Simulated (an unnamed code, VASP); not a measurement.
# Two plane-wave programs on B2P

File POSCAR:

```
B2P
1.0
    4.1939516107      0.0000000000      0.0000000000
   -2.0969758054      3.6320686371      0.0000000000
    0.0000000000      0.0000000000      4.7278269742
B P
4 2
Direct
    0.0000000000      0.0000000000      0.0000000000
    0.0000000000      0.0000000000      0.5000000000
    0.3333333333      0.6666666667      0.7500000000
    0.6666666667      0.3333333333      0.2500000000
    0.3333333333      0.6666666667      0.2500000000
    0.6666666667      0.3333333333      0.7500000000
```

INCAR.step1

```
PREC = Accurate ; ENCUT = 600
ISMEAR = 0 ; SIGMA = 0.1
LREAL = F ; LASPH = T
NELM = 60 ; GGA = PE
ALGO = Normal ; EDIFF = 1E-4
LWAVE = T ; LCHARG = F
```

The input INCAR.step2:

```
PREC = Accurate ; ENCUT = 600
EDIFF = 1E-7 ; ISMEAR = 0
SIGMA = 0.1 ; LREAL = F
LASPH = T ; NELM = 60
ALGO = Normal ; ISIF = 3
LWAVE = F ; LCHARG = F
METAGGA = R2SCAN ; LMIXTAU = T
IBRION = 2 ; NSW = 80
EDIFFG = -0.05 ; ISTART = 1
```

Contents of KPOINTS:

```
regular mesh
0
Gamma
  6 6 4
```

Input for the unnamed code:

```yaml
crystal:
  lattice:
    - [4.1939516107, 0.0, 0.0]
    - [-2.0969758054, 3.6320686371, 0.0]
    - [0.0, 0.0, 4.7278269742]
  atoms:
    - { symbol: B, position: [0.0, 0.0, 0.0] }
    - { symbol: B, position: [0.0, 0.0, 0.5] }
    - { symbol: B, position: [0.3333333333, 0.6666666667, 0.75] }
    - { symbol: B, position: [0.6666666667, 0.3333333333, 0.25] }
    - { symbol: P, position: [0.3333333333, 0.6666666667, 0.25] }
    - { symbol: P, position: [0.6666666667, 0.3333333333, 0.75] }
basis:
  ecutwfc: 500
kpoints:
  mp_grid: { grid: [6, 6, 4] }
hamiltonian:
  xc: r2scan
scf:
  occupations: { method: gaussian, width: 0.1 }
output:
  forces: true
  stress: true
  eigenvalues: true
relax:
  adjacent_minimum: "off"
  f_tol: 0.05
  max_steps: 60
  cell: { stress_tol: 0.5 }
```

Alike in both runs: task relaxation of cell and atoms; functional r2SCAN; k mesh 6 × 6 × 4; occupations gaussian, width 0.1 eV; no spin polarisation.

|  | VASP | unnamed code |
| --- | --- | --- |
| version | VASP 6.6.1 | unnamed code |
| potentials or method | VASP PAW PBE potentials, release 64 (B, P), cutoff 600 eV | scalar-relativistic, plane waves, PAW |
| valence electrons in the cell | 22 | 22 |

The unnamed code gave:

* gap on the k mesh at the Fermi level, each at its own relaxed structure (eV): none
* relaxed volume (Å³/atom): 9.26
* relaxed cell length with the largest relative difference (Å): 3.829

Task: What did VASP give for the same quantities?

Result: gap on the k mesh at the Fermi level, each at its own relaxed structure (eV): none; relaxed volume (Å³/atom): 9.23; relaxed cell length with the largest relative difference (Å): 3.824.

VASP's potentials were made for PBE, not for r2SCAN. A gap of «none» marks a metal or a gap that the smearing closes.

Noted on VASP's run: the volume moved by over 15 %; too few bands were computed for a metal, which touches its energy and stress.

Cost of the runs:

|  | unnamed code | VASP |
| --- | --- | --- |
| wall time | 66 s | not given |
| run on | 1 thread | 1 core |
| processor | Arm Neoverse N1 | Intel Xeon 6975P-C (Granite Rapids) |
| launch command | `dft run input.yaml --threads 1 --pin off --max-ram 2560MiB --backend cpu --events-out ev --progress --plain --runs-dir out` | `mpirun -np 1 vasp_std > vasp.out` |

Each run was timed once on a shared host, so it is rough. The unnamed code's time covers its whole relaxation, of 8 steps. The unnamed code was a development build. These times show the scale of the cost.
